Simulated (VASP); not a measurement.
# Cd5Te5 in VASP: single point with PBE

Aim: the single point of Cd5Te5 with PBE.

Everything below comes from runs of VASP 6.6.1. Logs are shortened: lines on timing, memory, paths and dates and some standing lists are left out, and cuts for length are marked.

**1. The cell of the first run**

The cell holds a cluster in a box, 10 atoms: a = 13.200 Å, b = 14.200 Å, c = 13.900 Å, α = 90.00°, β = 90.00°, γ = 90.00°.

**2. Single point, PBE, collinear spin**

INCAR reads:

```
PREC = Accurate
ENCUT = 520
EDIFF = 1E-7
ISMEAR = 0
SIGMA = 0.05
LREAL = False
LASPH = True
NELM = 150
ALGO = Normal
ISIF = 2
LWAVE = False
LCHARG = False
ISPIN = 2
MAGMOM = 0.4 0.4 0.4 0.4 0.4 0.4 0.4 0.4 0.4 0.4
LORBIT = 11
GGA = PE
NBANDS = 60
```

KPOINTS reads:

```
regular mesh
0
Gamma
  1 1 1
```

POSCAR reads:

```
CdTe
1.0
   13.2000000000      0.0000000000      0.0000000000
    0.0000000000     14.2000000000      0.0000000000
    0.0000000000      0.0000000000     13.9000000000
Cd Te
5 5
Direct
    0.4283314610      0.4615959395      0.2738632994
    0.6060413349      0.3163034368      0.4348972023
    0.3814207677      0.6769869908      0.4347944796
    0.5205623763      0.3663240125      0.6825236191
    0.3864254980      0.5839699213      0.6823454297
    0.3437597518      0.4167809787      0.7583711492
    0.6985607153      0.3246328999      0.6045476004
    0.4377238763      0.7475183546      0.6036907968
    0.5232295742      0.2967768569      0.2619800965
    0.3196467786      0.6189618498      0.2629863271
```

Potentials or basis: VASP PAW PBE potentials, release 64 (Cd, Te).

Launch:

```sh
> cat potpaw_PBE.64/Cd/POTCAR potpaw_PBE.64/Te/POTCAR > POTCAR
> mpirun -np 1 vasp_gam > vasp.out
```

OUTCAR:

```text
PREC = Accurate
   ENCUT = 520
   EDIFF = 1E-7
   ISMEAR = 0
   LREAL = False
   LASPH = True
   NELM = 150
   ISIF = 2
   ISPIN = 2
   LORBIT = 11
   GGA = PE

 ion  position               nearest neighbor table
   1  0.428  0.462  0.274-   9 2.66  10 2.66
   2  0.606  0.316  0.435-   9 2.65   7 2.66   4 3.69
   3  0.381  0.677  0.435-  10 2.65   8 2.66   5 3.69
   4  0.521  0.366  0.683-   7 2.65   6 2.66   5 3.56   2 3.69
   5  0.386  0.584  0.682-   8 2.65   6 2.66   4 3.56   3 3.69
   6  0.344  0.417  0.758-   5 2.66   4 2.66
   7  0.699  0.325  0.605-   4 2.65   2 2.66
   8  0.438  0.748  0.604-   5 2.65   3 2.66
   9  0.523  0.297  0.262-   2 2.65   1 2.66
  10  0.320  0.619  0.263-   3 2.65   1 2.66

  LATTYP: Found a simple orthorhombic cell.
 ALAT       =    13.2000000000
 B/A-ratio  =     1.0530303030
 C/A-ratio  =     1.0757575758

  Lattice vectors:

 A1 = ( -13.2000000000,   0.0000000000,   0.0000000000)
 A2 = (   0.0000000000,   0.0000000000,  13.9000000000)
 A3 = (   0.0000000000,  14.2000000000,   0.0000000000)

Analysis of symmetry for initial positions (statically):
=====================================================================
 Subroutine PRICEL returns:
 Original cell was already a primitive cell.

 Routine SETGRP: Setting up the symmetry group for a
 simple orthorhombic supercell.

 Subroutine GETGRP returns: Found  1 space group operations
 (whereof  1 operations were pure point group operations)
 out of a pool of  8 trial point group operations.

The static configuration has the point symmetry C_1 .

Analysis of symmetry for dynamics (positions and initial velocities):
=====================================================================
 Subroutine PRICEL returns:
 Original cell was already a primitive cell.

 Routine SETGRP: Setting up the symmetry group for a
 simple orthorhombic supercell.

 Subroutine GETGRP returns: Found  1 space group operations
 (whereof  1 operations were pure point group operations)
 out of a pool of  8 trial point group operations.

The dynamic configuration has the point symmetry C_1 .

Analysis of structural, dynamic, and magnetic symmetry:
=====================================================================
 Subroutine PRICEL returns:
 Original cell was already a primitive cell.

 Routine SETGRP: Setting up the symmetry group for a
 simple orthorhombic supercell.

 Subroutine GETGRP returns: Found  1 space group operations
 (whereof  1 operations were pure point group operations)
 out of a pool of  8 trial point group operations.

The overall configuration has the point symmetry C_1 .

 Subroutine INISYM returns: Found  1 space group operations
 (whereof  1 operations are pure point group operations),
 and found     1 'primitive' translations

----------------------------------------------------------------------------------------

                                     Primitive cell

  volume of cell :    2605.4160

  direct lattice vectors                    reciprocal lattice vectors
    13.200000000  0.000000000  0.000000000     0.075757576  0.000000000  0.000000000
     0.000000000 14.200000000  0.000000000     0.000000000  0.070422535  0.000000000
     0.000000000  0.000000000 13.900000000     0.000000000  0.000000000  0.071942446

  length of vectors
    13.200000000 14.200000000 13.900000000     0.075757576  0.070422535  0.071942446

  position of ions in fractional coordinates (direct lattice)
     0.428331461  0.461595940  0.273863299
     0.606041335  0.316303437  0.434897202
     0.381420768  0.676986991  0.434794480
     0.520562376  0.366324013  0.682523619
     0.386425498  0.583969921  0.682345430
     0.343759752  0.416780979  0.758371149
     0.698560715  0.324632900  0.604547600
     0.437723876  0.747518355  0.603690797
     0.523229574  0.296776857  0.261980096
     0.319646779  0.618961850  0.262986327

  ion indices of the primitive-cell ions
   primitive index   ion index
                 1           1
                 2           2
                 3           3
                 4           4
                 5           5
                 6           6
                 7           7
                 8           8
                 9           9
                10          10

----------------------------------------------------------------------------------------

 KPOINTS: regular mesh

Automatic generation of k-mesh.
 Grid dimensions read from file:
 generate k-points for:    1    1    1

 Generating k-lattice:

  Cartesian coordinates                     Fractional coordinates (reciprocal lattice)
     0.075757576  0.000000000  0.000000000     1.000000000  0.000000000  0.000000000
     0.000000000  0.070422535  0.000000000     0.000000000  1.000000000  0.000000000
     0.000000000  0.000000000  0.071942446     0.000000000  0.000000000  1.000000000

  Length of vectors
     0.075757576  0.070422535  0.071942446

  Shift w.r.t. Gamma in fractional coordinates (k-lattice)
     0.000000000  0.000000000  0.000000000

 Subroutine IBZKPT returns following result:
 ===========================================

 Found      1 irreducible k-points:

 Following reciprocal coordinates:
            Coordinates               Weight
  0.000000  0.000000  0.000000      1.000000
   k-points           NKPTS =      1   k-points in BZ     NKDIM =      1   number of bands    NBANDS=     60
   number of dos      NEDOS =    301   number of ions     NIONS =     10
   total plane-waves  NPLWV = ******
   dimension x,y,z NGX =    98 NGY =  108 NGZ =  108
   dimension x,y,z NGXF=   196 NGYF=  216 NGZF=  216
   ions per type =               5   5
   NGX,Y,Z   is equivalent  to a cutoff of  12.34, 12.64, 12.92 a.u.
   NGXF,Y,Z  is equivalent  to a cutoff of  24.69, 25.29, 25.83 a.u.
 SYSTEM =  unknown system
   PREC   = accura    normal or accurate (medium, high low for compatibility)
   ISTART =      0    job   : 0-new  1-cont  2-samecut
   ICHARG =      2    charge: 1-file 2-atom 10-const
   ISPIN  =      2    spin polarized calculation?
   LNONCOLLINEAR =      F non collinear calculations
   LSORBIT =      F    spin-orbit coupling
   LASPH  =      T    aspherical Exc in radial PAW
   ENCUT  =  520.0 eV  38.22 Ry    6.18 a.u.  24.54 26.40 25.84*2*pi/ulx,y,z
   NELM   =    150;   NELMIN=  2; NELMDL= -5     # of ELM steps
   EDIFF  = 0.1E-06   stopping-criterion for ELM
   LREAL  =      F    real-space projection
   EDIFFG = 0.1E-05   stopping-criterion for IOM
   NSW    =      0    number of steps for IOM
   IBRION =     -1    ionic relax: 0-MD 1-quasi-New 2-CG
   NFREE  =      0    steps in history (QN), initial steepest desc. (CG)
   ISIF   =      2    stress and relaxation
   ISYM   =      2    0-nonsym 1-usesym 2-fastsym
   POTIM  = 0.5000    time-step for ionic-motion
   TEBEG  =    0.0;   TEEND  =   0.0 temperature during run
   PSTRESS=    0.0 pullay stress
   NELECT =      90.0000    total number of electrons
   NUPDOWN=      -1.0000    fix difference up-down
   EMIN   =  10.00;   EMAX   =-10.00  energy-range for DOS
   EFERMI =   0.00;   METHOD = LEGACY
   ISMEAR =     0;   SIGMA  =   0.05  broadening in eV -4-tet -1-fermi 0-gaus
   EFERMI_NEDOS =   21; number of points for ismear=-14 and -15
   IALGO  =     38    algorithm
   IMIX   =      4    mixing-type and parameters
     AMIX     =   0.40;   BMIX     =  1.00
     AMIX_MAG =   1.60;   BMIX_MAG =  1.00
  volume/ion in A,a.u.               =     260.54      1758.22
  Fermi-wavevector in a.u.,A,eV,Ry     =   0.533167  1.007540  3.867689  0.284267
  Thomas-Fermi vector in A             =   1.556989
   LORBIT       =     11    0 simple, 1 ext, 2 COOP (PROOUT), +10 PAW based schemes
   GGA     = PE    functional components
   LHFCALC =     F    Hartree Fock is set to
   AEXX    =    0.0000 exact exchange contribution
   IVDW    =     0    specifies the selected vdW correction
   LEPSILON=     F    determine dielectric tensor
   LRPA    =     F    only Hartree local field effects (RPA)
 spin polarized calculation
 Gauss-broadening in eV      SIGMA  =   0.05
  energy-cutoff  :      520.00
  volume of cell :     2605.42
 maximum number of plane-waves:     35078
 NGX is ok and might be reduce to    98
   NGX = 49   NGY = 53   NGZ = 51

 number of electron      89.9999993 magnetization       0.0002008

 number of electron      89.9999993 magnetization      -0.0000161

 Free energy of the ion-electron system (eV)
  ---------------------------------------------------
  ext. energy  EPLUGINS =         0.00000000
  ---------------------------------------------------
  free energy    TOTEN  =       -19.96629032 eV

  energy without entropy =      -19.96629032  energy(sigma->0) =      -19.96629032

 E-fermi :  -4.1945     XC(G=0):  -1.9903

 val. band max:       -4.4429085871   @ k =   0.0000   0.0000   0.0000
 cond. band min:      -1.8966009391   @ k =   0.0000   0.0000   0.0000
 fundamental gap:      2.5463076479
 Fermi energy:        -4.1944817505

 spin component 1

 k-point     1 :       0.0000    0.0000    0.0000
  band No.  band energies     occupation
      1     -14.9425      1.00000
      2     -14.7015      1.00000
      3     -14.6942      1.00000
      4     -14.1662      1.00000
      5     -14.1390      1.00000
      6     -12.6024      1.00000
[... 49 lines left out ...]
     56      -0.2845      0.00000
     57       0.0826      0.00000
 Fermi energy:        -4.1944817505

 spin component 2

 k-point     1 :       0.0000    0.0000    0.0000
  band No.  band energies     occupation
      1     -14.9425      1.00000
      2     -14.7015      1.00000
      3     -14.6942      1.00000
      4     -14.1662      1.00000
      5     -14.1390      1.00000
      6     -12.6024      1.00000
[... 49 lines left out ...]
     56      -0.2845      0.00000
     57       0.0825      0.00000
 [bands above 57 left out]

------------------------ aborting loop because EDIFF is reached ----------------------------------------

  FORCE on cell =-STRESS in cart. coord.  units (eV):
  Direction    XX          YY          ZZ          XY          YZ          ZX
  --------------------------------------------------------------------------------------
  -------------------------------------------------------------------------------------
  Total        0.2313393      0.3114375      0.2876806     -0.0739321      0.0286621      0.0469708
  in kB        0.1422600      0.1915157      0.1769066     -0.0454639      0.0176255      0.0288843
  external PRESSURE =       0.1702275 kB  Pullay stress =       0.0000000 kB

 VOLUME and BASIS-vectors are now :
 -----------------------------------------------------------------------------
  energy-cutoff  :      520.00
  volume of cell :     2605.42
      direct lattice vectors                 reciprocal lattice vectors
    13.200000000  0.000000000  0.000000000     0.075757576  0.000000000  0.000000000
     0.000000000 14.200000000  0.000000000     0.000000000  0.070422535  0.000000000
     0.000000000  0.000000000 13.900000000     0.000000000  0.000000000  0.071942446

 POSITION                                       TOTAL-FORCE (eV/Angst)
 -----------------------------------------------------------------------------------
      5.65398      6.55466      3.80670         0.000989      0.001346      0.002602
      7.99975      4.49151      6.04507        -0.004081     -0.001048     -0.002099
      5.03475      9.61322      6.04364        -0.002703     -0.004001     -0.001645
      6.87142      5.20180      9.48708        -0.004414      0.002883      0.000915
      5.10082      8.29237      9.48460        -0.001038     -0.006079      0.000672
      4.53763      5.91829     10.54136        -0.030194     -0.016963      0.026234
      9.22100      4.60979      8.40321         0.048573     -0.009977      0.019114
      5.77796     10.61476      8.39130         0.016864      0.047646      0.018816
      6.90663      4.21423      3.64152         0.004286     -0.033633     -0.032266
      4.21934      8.78926      3.65551        -0.028283      0.019825     -0.032343
 -----------------------------------------------------------------------------------
    total drift:                               -0.002571     -0.001636      0.000476

  FREE ENERGIE OF THE ION-ELECTRON SYSTEM (eV)
  ---------------------------------------------------
  free  energy   TOTEN  =       -19.9662903219 eV

  energy  without entropy=      -19.9662903219  energy(sigma->0) =      -19.96629032

 total charge

# of ion       s       p       d       tot
------------------------------------------
    1        0.561   0.235   9.511  10.307
    2        0.561   0.239   9.510  10.310
    3        0.561   0.239   9.510  10.310
    4        0.561   0.243   9.509  10.312
    5        0.561   0.243   9.509  10.312
    6        1.377   1.986   0.018   3.381
    7        1.376   1.989   0.018   3.383
    8        1.376   1.990   0.018   3.383
    9        1.374   1.993   0.017   3.385
   10        1.374   1.993   0.018   3.385
--------------------------------------------------
tot          9.683  11.151  47.637  68.471

 magnetization (x)

# of ion       s       p       d       tot
------------------------------------------
    1        0.000  -0.000   0.000   0.000
    2        0.000  -0.000   0.000   0.000
    3        0.000  -0.000   0.000   0.000
    4        0.000   0.000   0.000   0.000
    5       -0.000  -0.000   0.000  -0.000
    6        0.000   0.000   0.000   0.000
    7        0.000   0.000   0.000   0.000
    8       -0.000   0.000  -0.000   0.000
    9       -0.000   0.000  -0.000   0.000
   10       -0.000   0.000   0.000   0.000
--------------------------------------------------
tot         -0.000   0.000   0.000   0.000
```

Wall time 10 min (1 thread of Intel Xeon 6975P-C (Granite Rapids), shared host); peak memory 2.6 GiB.

Results:

| Item | Value |
| --- | --- |
| Free energy | -19.9663 eV |
| Largest force | 0.054 eV/Å |
| Gap between the frontier levels | 2.55 eV |
| Net moment | 0.00 μB per cell |
| Valence electrons inside the program's atomic spheres | Cd 10.31; Te 3.38 |

Forces in eV/Å, atoms in the order of the input:
```
Cd   0.001  0.001  0.003
Cd  -0.004 -0.001 -0.002
Cd  -0.003 -0.004 -0.002
Cd  -0.004  0.003  0.001
Cd  -0.001 -0.006  0.001
Te  -0.030 -0.017  0.026
Te   0.049 -0.010  0.019
Te   0.017  0.048  0.019
Te   0.004 -0.034 -0.032
Te  -0.028  0.020 -0.032
```

Caveat: spin-orbit coupling is left out, which moves the levels of the heavy elements.
